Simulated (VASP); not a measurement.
Set up this calculation in VASP 6.6.1, as the native input.

```yaml
Task: single point
Functional: PBEsol
Potentials_or_basis: VASP PAW PBE potentials, release 64 (B, P)
Cutoff: 500 eV
k_mesh: 9 × 9 × 9
Occupations: gaussian, width 0.02 eV
Spin: no spin polarisation
Dipole_correction: no
Further_INCAR_settings: ALGO = Normal; EDIFF = 1e-06; NBANDS = 11
```

The structure of BP lies in POSCAR:

```
BP
1.0
   -0.0117131594      2.2433898376      2.2433898376
    2.2433898376     -0.0117131594      2.2433898376
    2.2433898376      2.2433898376     -0.0117131594
B P
1 1
Direct
   -0.0002562882     -0.0002562882     -0.0002562882
    0.2502562882      0.2502562882      0.2502562882
```

This cell differs from its parent crystal: strained cell.

One way to write it, as run:

INCAR

```
SYSTEM = BP
  PREC = Accurate
  ENCUT = 500
  EDIFF = 1E-6
  ISMEAR = 0
  SIGMA = 0.02
  LREAL = .FALSE.
  LASPH = .TRUE.
  NELM = 120
  ALGO = Normal
  ISIF = 2
  LWAVE = .FALSE.
  LCHARG = .FALSE.
  GGA = PS
  NBANDS = 11
  GGA_COMPAT = .FALSE.
```

KPOINTS

```
Automatic mesh
0
G
  9 9 9
  0 0 0
```

Potentials or basis: VASP PAW PBE potentials, release 64 (B, P).

The run is started by

```console
$ cat potpaw_PBE.64/B/POTCAR potpaw_PBE.64/P/POTCAR > POTCAR
$ mpirun -np 1 vasp_std > vasp.out
```

Results of the run:

```json
{"Pressure": "2.6 GPa", "Band gap on the k mesh": "1.05 eV (least direct gap 3.30 eV)"}
```

Caveat: the cell differs from its parent crystal (strained cell); the PAW data sets were made with another functional, which shifts forces and pressure a little; an odd mesh through Γ misses points on the zone boundary, where band edges can lie.

Run time: 10 s on 1 thread of AMD EPYC 9R45 96-Core Processor (Zen 5) (shared host), peak memory 0.11 GiB.
